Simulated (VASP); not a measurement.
The system is Be2WN3.

```xyz
6
Lattice="2.9322 0.0000 0.0000 -1.4661 2.5394 0.0000 0.0000 0.0000 7.4849" Properties=species:S:1:pos:R:3 pbc="T T T"
Be    0.0000    1.6929    1.2328
Be    1.4661    0.8465    6.2522
W     0.0000    0.0000    3.7425
N     0.0000    1.6929    4.9775
N     1.4661    0.8465    2.5075
N     0.0000    0.0000    0.0000
```

The cell was generated, and may not be a known phase.

```yaml
Program: VASP 6.6.1
Task: relaxation of cell and atoms
Functional: PBE
Potentials_or_basis: VASP PAW PBE potentials, release 64 (Be, W_sv, N)
Cutoff: 600 eV
k_mesh: 5 × 5 × 2
Occupations: gaussian, width 0.15 eV
Spin: no spin polarisation
```

At the start: pressure -17.9 GPa; volume 9.29 Å³/atom.

Q: How do energy, volume and symmetry change on relaxing?

A: Over 14 steps the energy falls by 323.7 meV/atom and the volume is 8.55 Å³/atom (-7.9 %); space group P-3m1 (No. 164, to 0.1 Å) before and after.

The path:
```
step  energy change (eV)  largest force (eV/Å)  pressure (GPa)  volume (Å³)
   1              0.0000                2.2225          -17.90        55.73
   2             -0.7627                2.2824           17.71        47.77
   3             -0.7675                2.2017           15.02        48.19
   4             -1.3198                1.5130            9.79        47.48
   5             -1.3987                1.1602            8.37        47.12
   6             -1.6233                1.3697           -0.25        48.81
   7             -1.7284                1.5642           -8.68        50.85
   8             -1.8567                0.7435           -1.99        50.56
   9             -1.8625                0.4741           -0.10        50.49
  10             -1.9088                0.2236            1.82        50.46
  11             -1.9291                0.1387            4.50        50.40
  12             -1.9403                0.1669           -0.68        51.42
  13             -1.9410                0.1300            0.29        51.22
  14             -1.9425                0.0763            0.10        51.33
```

Final structure:
```yaml
crystal:
  lattice:
    - [2.85166, 0.00000, 0.00000]
    - [-1.42583, 2.46961, 0.00000]
    - [0.00000, 0.00000, 7.28793]
  atoms:
    - { symbol: Be, position: [0.33333, 0.66667, 0.10516] }
    - { symbol: Be, position: [0.66667, 0.33333, 0.89484] }
    - { symbol: W, position: [0.00000, 0.00000, 0.50000] }
    - { symbol: N, position: [0.33333, 0.66667, 0.67114] }
    - { symbol: N, position: [0.66667, 0.33333, 0.32886] }
    - { symbol: N, position: [0.00000, 0.00000, 0.00000] }
```

Caveat: the k points lie up to 0.51 Å⁻¹ apart in the final cell, too coarse for converged energies and pressures of a metal; an odd number of electrons without spin polarisation forces a metal; a magnetic or distorted state may lie lower; the relaxation stopped at a loose force limit of 0.08 eV/Å, so its end isn't a converged minimum.

Timing: the PBE cell relaxation behind this (6 atoms in its input) took 2.7 min on one MPI rank of Intel Xeon 8481C. Launch command: `mpirun -np 1 vasp_std > vasp.out`. The host was shared with other jobs.
